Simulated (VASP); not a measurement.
**CdTe: single point with PBE**

The system is CdTe.

```xyz
2
Lattice="0.0000 3.3095 3.3095 3.3095 0.0000 3.3095 3.3095 3.3095 0.0000" Properties=species:S:1:pos:R:3 pbc="T T T"
Cd    0.0000    0.0000    0.0000
Te    1.6547    1.6547    1.6547
```

- Program: VASP 6.6.1
- Task: single point
- Functional: PBE
- Potentials or basis: VASP PAW PBE potentials, release 64 (Cd, Te)
- Cutoff: 500 eV
- k mesh: 10 × 10 × 10
- Occupations: gaussian, width 0.02 eV
- Spin: no spin polarisation
- Dipole correction: no
- Further INCAR settings: ALGO = Normal; EDIFF = 1e-06; NBANDS = 16

```yaml
Pressure: 0.1 GPa
Band_gap_on_the_k_mesh: 0.58 eV
```

Levels at points of the mesh, in eV from the valence-band top:
| k point | band 5 | band 6 | band 7 | band 8 | band 9 | band 10 | band 11 | band 12 | band 13 | band 14 |
| --- | --- | --- | --- | --- | --- | --- | --- | --- | --- | --- |
| (0.00, 0.00, 0.00) | -7.87 | -7.87 | 0.00 | 0.00 | 0.00 | 0.58 | 4.64 | 4.64 | 4.64 | 7.38 |
| (0.50, 0.00, 0.00) | -7.86 | -7.57 | -4.08 | -0.69 | -0.69 | 1.75 | 5.21 | 5.21 | 7.01 | 8.44 |
| (0.50, 0.50, 0.00) | -7.85 | -7.45 | -4.01 | -1.66 | -1.66 | 2.67 | 2.74 | 8.51 | 8.81 | 8.81 |

Run time: 35 s on 1 thread of Intel(R) Xeon(R) Processor (Emerald Rapids), on a shared host, peak memory 0.23 GiB.

Caveat: semilocal functionals underestimate gaps, and a narrow one can read as zero; spin-orbit coupling is left out, which moves the levels of the heavy elements.
